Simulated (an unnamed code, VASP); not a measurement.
# TaC: VASP beside the unnamed code

File INCAR:

```
SYSTEM = TaC
  ALGO = Normal
  EDIFF = 1E-6
  ENCUT = 600
  GGA = CA
  GGA_COMPAT = .FALSE.
  ISIF = 2
  ISMEAR = -1
  LASPH = .TRUE.
  LCHARG = .FALSE.
  LREAL = .FALSE.
  LWAVE = .FALSE.
  NBANDS = 14
  NELM = 120
  PREC = Accurate
  SIGMA = 0.05
```

Contents of KPOINTS:

```
k-points
0
G
  10 10 10
  0 0 0
```

Contents of POSCAR:

```
TaC
1.0
    0.0000000000      2.2377222834      2.2377222834
    2.2377222834      0.0000000000      2.2377222834
    2.2377222834      2.2377222834      0.0000000000
Ta C
1 1
Direct
    0.0000000000      0.0000000000      0.0000000000
    0.5000000000      0.5000000000      0.5000000000
```

File input.yaml:

```yaml
crystal:
  lattice:
    - [0.0, 2.2377222834, 2.2377222834]
    - [2.2377222834, 0.0, 2.2377222834]
    - [2.2377222834, 2.2377222834, 0.0]
  atoms:
    - { symbol: Ta, position: [0.0, 0.0, 0.0] }
    - { symbol: C, position: [0.5, 0.5, 0.5] }
hamiltonian:
  xc: lda
  pseudopotentials: { kind: paw }
kpoints:
  mp_grid: { grid: [10, 10, 10] }
scf:
  occupations: { method: fermi_dirac, width: 0.05 }
output:
  forces: true
  stress: true
  eigenvalues: true
```

Alike in both runs: task single point; functional LDA; k mesh 10 × 10 × 10; occupations fermi-dirac, width 0.05 eV; no spin polarisation.

|  | VASP | unnamed code |
| --- | --- | --- |
| version | VASP 6.6.1 | unnamed code |
| potentials or method | VASP PAW LDA potentials, release 64 (Ta_pv, C) | unnamed-code PAW |
| plane-wave cutoff (eV) | 600 | 420 |
| valence electrons in the cell | 15 | 17 |

|  | VASP | unnamed code | unnamed code less VASP |
| --- | --- | --- | --- |
| gap on the k mesh at the Fermi level (eV) | none | none | - |
| pressure (GPa) | -12.3 | -13.8 | -1.48 |

LDA's correlation is that of Perdew and Zunger in VASP and of Perdew and Wang (1992) in the unnamed code. A gap of «none» marks a metal or a gap that the smearing closes. VASP's potentials hold 15 valence electrons a cell and the unnamed code's 17, so a difference there can come from the potentials and not from the codes.

Spin-orbit coupling is off throughout.

Time and hardware:

|  | VASP | unnamed code |
| --- | --- | --- |
| wall time | not given | 0.82 s |
| run on | 1 core | 1 thread |
| processor | Intel Xeon Platinum 8375C (Ice Lake) | Intel Xeon at 2.3 GHz |
| launch command | `mpirun -np 1 vasp_std > vasp.out` | `dft run input.yaml --threads 1 --pin off --max-ram 3584MiB --backend cpu --events-out ev --progress --plain --runs-dir out` |

Each run was timed once on a host shared with other jobs, which can slow it. A run may also have computed things that aren't shown. The unnamed code was a development build.
